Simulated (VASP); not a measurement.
# SnO (P4/nmm) in VASP: notebook, part 2 of 2

VASP 6.6.1. Earlier steps stand in the parts before.

### 3 Single point, LDA (18.50 Å³/atom)

Input file INCAR:

```
SYSTEM = SnO
PREC = Accurate
ENCUT = 520
EDIFF = 1E-6
ISMEAR = 0
SIGMA = 0.15
LREAL = .FALSE.
LASPH = .TRUE.
NELM = 60
ALGO = Normal
ISIF = 2
LWAVE = .FALSE.
LCHARG = .FALSE.
NBANDS = 28
```

Input file KPOINTS:

```
Automatic mesh
0
G
  12 12 10
  0 0 0
```

Input file POSCAR:

```
SnO
1.0
    3.9119195650      0.0000000000      0.0000000000
    0.0000000000      3.9119195650      0.0000000000
    0.0000000000      0.0000000000      4.8345713624
Sn O
2 2
Direct
    0.0000000000      0.5000000000      0.2457459271
    0.5000000000      0.0000000000      0.7542540729
    0.0000000000      0.0000000000      0.0000000000
    0.5000000000      0.5000000000      0.0000000000
```

Potentials or basis: VASP PAW LDA potentials, release 64 (Sn_d, O).

Launch:

```console
$ cat potpaw_LDA.64/Sn_d/POTCAR potpaw_LDA.64/O/POTCAR > POTCAR
$ mpirun -np 1 vasp_std > vasp.out
```

OUTCAR:

```text
SYSTEM = SnO
   PREC = Accurate
   ENCUT = 520
   EDIFF = 1E-6
   ISMEAR = 0
   LREAL = .FALSE.
   LASPH = .TRUE.
   NELM = 60
   ISIF = 2

 ion  position               nearest neighbor table
   1  0.000  0.500  0.246-   3 2.29   4 2.29   3 2.29   4 2.29   2 3.65   2 3.65   2 3.65   2 3.65
                             2 3.70   2 3.70   2 3.70   2 3.70
   2  0.500  0.000  0.754-   3 2.29   4 2.29   4 2.29   3 2.29   1 3.65   1 3.65   1 3.65   1 3.65
                             1 3.70   1 3.70   1 3.70   1 3.70
   3  0.000  0.000  0.000-   1 2.29   2 2.29   1 2.29   2 2.29
   4  0.500  0.500  0.000-   1 2.29   2 2.29   2 2.29   1 2.29

  LATTYP: Found a simple tetragonal cell.
 ALAT       =     3.9119195650
 C/A-ratio  =     1.2358565359

  Lattice vectors:

 A1 = (   3.9119195650,   0.0000000000,   0.0000000000)
 A2 = (   0.0000000000,   3.9119195650,   0.0000000000)
 A3 = (   0.0000000000,   0.0000000000,   4.8345713624)

Analysis of symmetry for initial positions (statically):
=====================================================================
 Subroutine PRICEL returns:
 Original cell was already a primitive cell.

 Routine SETGRP: Setting up the symmetry group for a
 simple tetragonal supercell.

 Subroutine GETGRP returns: Found 16 space group operations
 (whereof  8 operations were pure point group operations)
 out of a pool of 16 trial point group operations.

The static configuration has the point symmetry D_2d.
 The point group associated with its full space group is D_4h.

Analysis of symmetry for dynamics (positions and initial velocities):
=====================================================================
 Subroutine PRICEL returns:
 Original cell was already a primitive cell.

 Routine SETGRP: Setting up the symmetry group for a
 simple tetragonal supercell.

 Subroutine GETGRP returns: Found 16 space group operations
 (whereof  8 operations were pure point group operations)
 out of a pool of 16 trial point group operations.

The dynamic configuration has the point symmetry D_2d.
 The point group associated with its full space group is D_4h.

 Subroutine INISYM returns: Found 16 space group operations
 (whereof  8 operations are pure point group operations),
 and found     1 'primitive' translations

----------------------------------------------------------------------------------------

                                     Primitive cell

  volume of cell :      73.9840

  direct lattice vectors                    reciprocal lattice vectors
     3.911919565  0.000000000  0.000000000     0.255628978  0.000000000  0.000000000
     0.000000000  3.911919565  0.000000000     0.000000000  0.255628978  0.000000000
     0.000000000  0.000000000  4.834571362     0.000000000  0.000000000  0.206843570

  length of vectors
     3.911919565  3.911919565  4.834571362     0.255628978  0.255628978  0.206843570

  position of ions in fractional coordinates (direct lattice)
     0.000000000  0.500000000  0.245745927
     0.500000000  0.000000000  0.754254073
     0.000000000  0.000000000  0.000000000
     0.500000000  0.500000000  0.000000000

  ion indices of the primitive-cell ions
   primitive index   ion index
                 1           1
                 2           2
                 3           3
                 4           4

[... 30 lines left out ...]
  0.166667  0.000000  0.000000      4.000000
  0.250000  0.000000  0.000000      4.000000
  0.333333  0.000000  0.000000      4.000000
  0.416667  0.000000  0.000000      4.000000
[... 16 lines left out ...]
  0.333333  0.333333  0.000000      4.000000
  0.416667  0.333333  0.000000      8.000000
 [... further k-points ...]
   k-points           NKPTS =    168   k-points in BZ     NKDIM =    168   number of bands    NBANDS=     28
   number of dos      NEDOS =    301   number of ions     NIONS =      4
   total plane-waves  NPLWV =  32400
   dimension x,y,z NGX =    30 NGY =   30 NGZ =   36
   dimension x,y,z NGXF=    60 NGYF=   60 NGZF=   72
   ions per type =               2   2
   NGX,Y,Z   is equivalent  to a cutoff of  12.75, 12.75, 12.38 a.u.
   NGXF,Y,Z  is equivalent  to a cutoff of  25.50, 25.50, 24.76 a.u.
 SYSTEM =  SnO
   PREC   = accura    normal or accurate (medium, high low for compatibility)
   ISTART =      0    job   : 0-new  1-cont  2-samecut
   ICHARG =      2    charge: 1-file 2-atom 10-const
   ISPIN  =      1    spin polarized calculation?
   LNONCOLLINEAR =      F non collinear calculations
   LSORBIT =      F    spin-orbit coupling
   LASPH  =      T    aspherical Exc in radial PAW
   ENCUT  =  520.0 eV  38.22 Ry    6.18 a.u.   7.27  7.27  8.99*2*pi/ulx,y,z
   NELM   =     60;   NELMIN=  2; NELMDL= -5     # of ELM steps
   EDIFF  = 0.1E-05   stopping-criterion for ELM
   LREAL  =      F    real-space projection
   EDIFFG = 0.1E-04   stopping-criterion for IOM
   NSW    =      0    number of steps for IOM
   IBRION =     -1    ionic relax: 0-MD 1-quasi-New 2-CG
   NFREE  =      0    steps in history (QN), initial steepest desc. (CG)
   ISIF   =      2    stress and relaxation
   ISYM   =      2    0-nonsym 1-usesym 2-fastsym
   POTIM  = 0.5000    time-step for ionic-motion
   TEBEG  =    0.0;   TEEND  =   0.0 temperature during run
   PSTRESS=    0.0 pullay stress
   NELECT =      40.0000    total number of electrons
   NUPDOWN=      -1.0000    fix difference up-down
   EMIN   =  10.00;   EMAX   =-10.00  energy-range for DOS
   EFERMI =   0.00;   METHOD = LEGACY
   ISMEAR =     0;   SIGMA  =   0.15  broadening in eV -4-tet -1-fermi 0-gaus
   EFERMI_NEDOS =   21; number of points for ismear=-14 and -15
   IALGO  =     38    algorithm
   IMIX   =      4    mixing-type and parameters
     AMIX     =   0.40;   BMIX     =  1.00
     AMIX_MAG =   1.60;   BMIX_MAG =  1.00
  volume/ion in A,a.u.               =      18.50       124.82
  Fermi-wavevector in a.u.,A,eV,Ry     =   1.333672  2.520274 24.200408  1.778680
  Thomas-Fermi vector in A             =   2.462512
   LORBIT       =      0    0 simple, 1 ext, 2 COOP (PROOUT), +10 PAW based schemes
   GGA     = CA    functional components
   LHFCALC =     F    Hartree Fock is set to
   AEXX    =    0.0000 exact exchange contribution
   IVDW    =     0    specifies the selected vdW correction
   LEPSILON=     F    determine dielectric tensor
   LRPA    =     F    only Hartree local field effects (RPA)
 non-spin polarized calculation
 Gauss-broadening in eV      SIGMA  =   0.15
  energy-cutoff  :      520.00
  volume of cell :       73.98
 maximum number of plane-waves:      2025
 NGX is ok and might be reduce to    30

 number of electron      39.9999974 magnetization

 Free energy of the ion-electron system (eV)
  ---------------------------------------------------
  ext. energy  EPLUGINS =         0.00000000
  ---------------------------------------------------
  free energy    TOTEN  =       -25.49660031 eV

  energy without entropy =      -25.49604378  energy(sigma->0) =      -25.49632204

 E-fermi :   6.0580     XC(G=0): -10.4276

 val. band max:        5.8946112973   @ k =   0.0833   0.0833   0.0000
 cond. band min:       6.0736017924   @ k =   0.5000   0.5000   0.0000
 fundamental gap:      0.1789904952
 Fermi energy:         6.0579689337

 k-point     1 :       0.0000    0.0000    0.0000
  band No.  band energies     occupation
      1     -15.5302      2.00000
      2     -15.2541      2.00000
      3     -15.2541      2.00000
      4     -15.2452      2.00000
      5     -15.2230      2.00000
      6     -15.2136      2.00000
[... 733 lines left out ...]
     27      13.2763      0.00000
     28      13.6303      0.00000

 [... further k-points ...]

------------------------ aborting loop because EDIFF is reached ----------------------------------------

  FORCE on cell =-STRESS in cart. coord.  units (eV):
  Direction    XX          YY          ZZ          XY          YZ          ZX
  --------------------------------------------------------------------------------------
  -------------------------------------------------------------------------------------
  Total       -4.5531823     -4.5531823     -3.6478607      0.0000000      0.0000000      0.0000000
  in kB      -98.6024735    -98.6024735    -78.9970771      0.0000000      0.0000000      0.0000000
  external PRESSURE =     -92.0673414 kB  Pullay stress =       0.0000000 kB

 VOLUME and BASIS-vectors are now :
 -----------------------------------------------------------------------------
  energy-cutoff  :      520.00
  volume of cell :       73.98
      direct lattice vectors                 reciprocal lattice vectors
     3.911919565  0.000000000  0.000000000     0.255628978  0.000000000  0.000000000
     0.000000000  3.911919565  0.000000000     0.000000000  0.255628978  0.000000000
     0.000000000  0.000000000  4.834571362     0.000000000  0.000000000  0.206843570

 POSITION                                       TOTAL-FORCE (eV/Angst)
 -----------------------------------------------------------------------------------
      0.00000      1.95596      1.18808        -0.000000     -0.000000     -1.270281
      1.95596      0.00000      3.64650        -0.000000     -0.000000      1.270281
      0.00000      0.00000      0.00000        -0.000000      0.000000      0.000000
      1.95596      1.95596      0.00000         0.000000     -0.000000      0.000000
 -----------------------------------------------------------------------------------
    total drift:                                0.000000      0.000000      0.000000

  FREE ENERGIE OF THE ION-ELECTRON SYSTEM (eV)
  ---------------------------------------------------
  free  energy   TOTEN  =       -25.4966003086 eV

  energy  without entropy=      -25.4960437779  energy(sigma->0) =      -25.49632204
```

It took 6.5 min on 1 thread of Intel Xeon Platinum 8488C (Sapphire Rapids), shared host; peak memory 0.37 GiB.

Results:

* Free energy: -25.4966 eV
* Pressure: -9.2 GPa
* Largest force: 1.270 eV/Å
* Band gap on the k mesh: 0.18 eV (least direct gap 1.88 eV)

Forces on the atoms (eV/Å):
```
Sn   0.000  0.000 -1.270
Sn   0.000  0.000  1.270
O    0.000  0.000  0.000
O    0.000  0.000  0.000
```

Stress tensor (GPa, compression positive):
```
-9.86  0.00  0.00
 0.00 -9.86  0.00
 0.00  0.00 -7.90
```

Levels at points of the mesh, in eV from the valence-band top:
| k point | band 18 | band 19 | band 20 | band 21 | band 22 | band 23 |
| --- | --- | --- | --- | --- | --- | --- |
| (0.00, 0.00, 0.00) | -2.55 | -2.55 | -0.01 | 2.09 | 4.49 | 4.49 |
| (0.50, 0.00, 0.00) | -4.12 | -2.33 | -2.33 | 3.19 | 3.19 | 5.63 |
| (0.50, 0.50, 0.00) | -1.93 | -1.70 | -1.70 | 0.18 | 0.18 | 4.54 |
| (0.00, 0.00, 0.50) | -2.57 | -2.57 | -1.69 | 1.69 | 2.86 | 2.86 |
| (0.50, 0.00, 0.50) | -4.07 | -1.40 | -1.40 | 2.69 | 2.69 | 5.16 |
| (0.50, 0.50, 0.50) | -2.55 | -1.93 | -1.93 | 2.50 | 2.50 | 4.12 |

Caveat: the cell stands under tension; semilocal functionals underestimate gaps, and a narrow one can read as zero; spin-orbit coupling is left out, which moves the levels of the heavy elements; forces of over 1 eV/Å act on the atoms, so gaps and moduli don't describe the material at rest. A k mesh can miss the band edges.
